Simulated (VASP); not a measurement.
Set up this calculation in VASP 6.6.1, as the native input.

```
Task                   : single point
Functional             : LDA
Potentials or basis    : VASP PAW LDA potentials, release 64 (Ga_d, Sb)
Cutoff                 : 520 eV
k mesh                 : 16 × 16 × 16
Occupations            : gaussian, width 0.15 eV
Spin                   : no spin polarisation
Dipole correction      : no
Further INCAR settings : ALGO = Normal; EDIFF = 1e-06; NBANDS = 16
```

The structure of GaSb lies in POSCAR:

```
GaSb
1.0
   -2.7531000000      2.7531000000      1.3540000000
    2.7531000000     -2.7531000000      1.3540000000
    2.7531000000      2.7531000000     -1.3540000000
Ga Sb
1 1
Direct
    0.2500000000      0.7500000000      0.5000000000
    0.0000000000      0.0000000000      0.0000000000
```

One way to write it, as run:

INCAR

```
SYSTEM = GaSb
PREC = Accurate
ENCUT = 520
EDIFF = 1E-6
ISMEAR = 0
SIGMA = 0.15
LREAL = .False.
LASPH = .True.
NELM = 100
ALGO = Normal
ISIF = 2
LWAVE = .False.
LCHARG = .True.
GGA = CA
LELF = .True.
LVHAR = .True.
NBANDS = 16
```

KPOINTS

```
regular mesh
0
Gamma
  16 16 16
  0 0 0
```

Potentials or basis: VASP PAW LDA potentials, release 64 (Ga_d, Sb).

Command:

```bash
$ cat potpaw_LDA.64/Ga_d/POTCAR potpaw_LDA.64/Sb/POTCAR > POTCAR
$ mpirun -np 1 vasp_std > vasp.out
```

Results of the run:

| Quantity | Value |
| --- | --- |
| Pressure | 8.9 GPa |
| Band gap on the k mesh | zero (bands 9 and 10 overlap by 4.35 eV) |

Caveat: the stress differs along the axes, from 2 to 22 GPa; spin-orbit coupling is left out, which moves the levels of the heavy elements.

Wall time 56 s on 1 thread of Intel(R) Xeon(R) 6975P-C (Granite Rapids), with other jobs on the host, peak memory 0.34 GiB.
